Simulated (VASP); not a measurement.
Input of a VASP 6.6.1 run:

Contents of INCAR:

```
SYSTEM = AlSi20H10Cl3
PREC = Accurate
ENCUT = 400
EDIFF = 1E-6
ISMEAR = -1
SIGMA = 0.02
LREAL = Auto
LASPH = .TRUE.
NELM = 120
ALGO = Normal
ISIF = 2
LWAVE = .FALSE.
LCHARG = .FALSE.
GGA = PE
NBANDS = 80
GGA_COMPAT = .FALSE.
NELMDL = -8
```

The input KPOINTS:

```
Automatic mesh
0
G
  1 1 1
  0 0 0
```

POSCAR

```
AlSi20H10Cl3
1.0
    7.6791800000      0.0000000000      0.0000000000
    0.0000000000      7.6791800000      0.0000000000
    0.0000000000      0.0000000000     21.2543620000
H Si Al Cl
10 20 1 3
Direct
    0.4093926695      0.0000000000      0.0470491657
    0.0906086327      0.0000000000      0.0470491657
    0.9093939718      0.0000000000      0.0470491657
    0.5906099349      0.0000000000      0.0470491657
    0.4093926695      0.5000013022      0.0470491657
    0.0906086327      0.5000013022      0.0470491657
    0.9093939718      0.5000013022      0.0470491657
    0.5906099349      0.5000013022      0.0470491657
    0.2609262968      0.4376118283      0.3723612123
    0.7390372410      0.3458311955      0.3805195376
    0.2500006511      0.0000000000      0.0877702186
    0.7500019533      0.0000000000      0.0877702186
    0.2500006511      0.5000013022      0.0877702186
    0.7500019533      0.5000013022      0.0877702186
    0.2617336747      0.2539854516      0.1449631845
    0.7544164872      0.2486723843      0.1439375127
    0.2555350962      0.7510697757      0.1443844798
    0.7495722200      0.7548722650      0.1459559219
    0.0052479562      0.2600277634      0.1999448396
    0.5106795257      0.2483207843      0.2061600343
    0.0042061783      0.7556796429      0.2010128556
    0.5014207246      0.7504056423      0.2048897069
    0.0382072044      0.0086858232      0.2594055752
    0.4677582763     -0.0006901779      0.2664723599
    0.0154573796      0.5089085033      0.2741413739
    0.5053273917      0.4888803232      0.2666558516
    0.2487244732      0.0472967166      0.3447339421
    0.7532054204      0.0749168531      0.2793873559
    0.2653017640      0.3491127959      0.3100916414
    0.7542211538      0.3717714652      0.3071228391
    0.9394622863      0.6265512724      0.3820533404
    1.1661922236      0.6072002479      0.4471223366
    0.9653895338      0.9189392617      0.3855773229
    0.6833021234      0.6459674080      0.4286978833
```

Potentials or basis: VASP PAW PBE potentials, release 64 (H, Si, Al, Cl).

Run with:

```bash
$ cat potpaw_PBE.64/H/POTCAR potpaw_PBE.64/Si/POTCAR potpaw_PBE.64/Al/POTCAR potpaw_PBE.64/Cl/POTCAR > POTCAR
$ mpirun -np 1 vasp_gam > vasp.out
```

Task: What does it give for the largest force?

Result: 1.839 eV/Å.

Forces in eV/Å, atoms in the order of the input:
```
H   -0.963 -0.017  0.024
H    0.846 -0.036  0.047
H   -0.911 -0.084 -0.048
H    0.930  0.018  0.059
H   -0.870  0.068 -0.156
H    0.761 -0.042  0.042
H   -0.812  0.011 -0.014
H    0.744  0.005  0.054
H    0.216 -0.038  0.358
H    0.288  0.054 -0.823
Si  -0.055  0.491 -1.170
Si   0.207  0.108 -1.515
Si   0.404  0.158 -1.357
Si  -0.011  0.376 -1.034
Si   0.161 -0.227  0.377
Si   0.150  0.080  0.662
Si  -0.022 -0.625  0.147
Si   0.083 -0.716  0.318
Si   0.358  0.198  0.605
Si  -0.210 -0.333 -0.370
Si  -0.004 -0.413  1.151
Si  -0.015 -0.437  1.159
Si  -0.139  0.298  0.340
Si   0.600 -0.170  0.405
Si   0.134 -0.159 -0.541
Si   0.166  0.834 -0.213
Si   0.354  0.661 -1.250
Si  -0.247 -0.155 -0.155
Si  -0.377  0.124  0.205
Si  -0.212  0.006  0.878
Al  -0.043  0.501  1.769
Cl  -0.953 -0.188 -0.150
Cl  -1.093 -0.183  0.521
Cl   0.536 -0.169 -0.325
```

Caveat: the k points lie up to 0.82 Å⁻¹ apart, too coarse for converged energies, forces and pressures; there is no dipole correction, which matters where the two faces differ.

Timing: the PBE single point behind this (34 atoms in its input) took 3.8 min (wall time) on one MPI rank of Intel Xeon 8481C. The host was shared with other jobs, which can slow a run.
